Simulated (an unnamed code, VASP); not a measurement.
LiF: VASP beside the unnamed code

POSCAR

```
LiF
1.0
    0.0000000000      2.0140000000      2.0140000000
    2.0140000000      0.0000000000      2.0140000000
    2.0140000000      2.0140000000      0.0000000000
F Li
1 1
Direct
    0.5000000000      0.5000000000      0.5000000000
    0.0000000000      0.0000000000      0.0000000000
```

Contents of INCAR.step1:

```
PREC     = Accurate       # precision mode
ENCUT    = 520            # plane-wave cutoff, eV
EDIFF    = 1E-5           # SCF threshold, eV
ISMEAR   = 0              # smearing method
SIGMA    = 0.01           # smearing width, eV
LREAL    = F              # projectors in reciprocal space
LASPH    = T              # aspherical terms in the spheres
NELM     = 80             # most SCF steps
ALGO     = Normal         # electronic algorithm
ISIF     = 2              # what is computed and relaxed
LWAVE    = T              # write WAVECAR
GGA      = PE             # functional
ISYM     = 0            
NBANDS   = 12             # bands
KPAR     = 2
```

INCAR.step2

```
PREC     = Accurate       # precision mode
ENCUT    = 520            # plane-wave cutoff, eV
EDIFF    = 1E-7           # SCF threshold, eV
ISMEAR   = 0              # smearing method
SIGMA    = 0.01           # smearing width, eV
LREAL    = F              # projectors in reciprocal space
LASPH    = T              # aspherical terms in the spheres
NELM     = 80             # most SCF steps
ALGO     = Normal         # electronic algorithm
ISIF     = 2              # what is computed and relaxed
LWAVE    = F              # write WAVECAR
LCHARG   = T              # write CHGCAR
METAGGA  = R2SCAN         # meta-GGA
LHFCALC  = T              # exact exchange
AEXX     = 0.25           # exact-exchange fraction
LMIXTAU  = T            
PRECFOCK = Normal       
LVHAR    = T            
ISTART   = 1            
ISYM     = 0            
NBANDS   = 12             # bands
KPAR     = 2
```

Contents of KPOINTS:

```
regular mesh
0
Gamma
  7 7 7
```

File input.yaml:

```yaml
crystal:
  lattice:
    - [0.0, 2.014, 2.014]
    - [2.014, 0.0, 2.014]
    - [2.014, 2.014, 0.0]
  atoms:
    - { symbol: F, position: [0.5, 0.5, 0.5] }
    - { symbol: Li, position: [0.0, 0.0, 0.0] }
  symmetry: { detect: false }
hamiltonian:
  xc: r2scan0
  pseudopotentials: { kind: paw }
kpoints:
  mp_grid: { grid: [7, 7, 7] }
scf:
  occupations: { method: fixed }
output:
  forces: true
  stress: true
  eigenvalues: true
  write_density: true
  write_potential: true
  elf: true
  volumetric_format: npy
```

Alike in both runs: functional r2SCAN0; k mesh 7 × 7 × 7; no spin polarisation.

|  | VASP | unnamed code |
| --- | --- | --- |
| version | VASP 6.6.1 | unnamed code |
| potentials or method | VASP PAW PBE potentials, release 64 (F, Li_sv) | unnamed-code PAW |
| plane-wave cutoff (eV) | 520 | 500 |
| occupations | gaussian, width 0.01 eV | fixed |
| valence electrons in the cell | 10 | 10 |
| task | single point | electrostatic potential |

The unnamed code gave:

| Item | Value |
| --- | --- |
| gap on the k mesh at the Fermi level (eV) | 12.78 |
| least direct gap on the mesh (eV) | 12.78 |

Q: What did VASP give for the same quantities?

A: gap on the k mesh at the Fermi level (eV): 12.91; least direct gap on the mesh (eV): 12.91.

VASP's potentials were made for PBE, not for r2SCAN0.

Noted on VASP's run: the cutoff is under 1.25 times that of the potentials, so the pressure is a little rough. Noted on the unnamed code's run: odd divisions of the mesh miss points on the zone boundary, where band edges often lie, so the gap on the mesh can be too wide.

Run times:

- unnamed code: 138 s of wall time on 1 thread of an Arm Neoverse V1, started by `dft run input.yaml --threads 1 --pin off --max-ram 2560MiB --backend cpu --events-out ev --progress --plain --runs-dir out`.

Each time is that of a single run on a shared host, so it is rough. A run may also have computed things that aren't shown. The unnamed code was a development build.
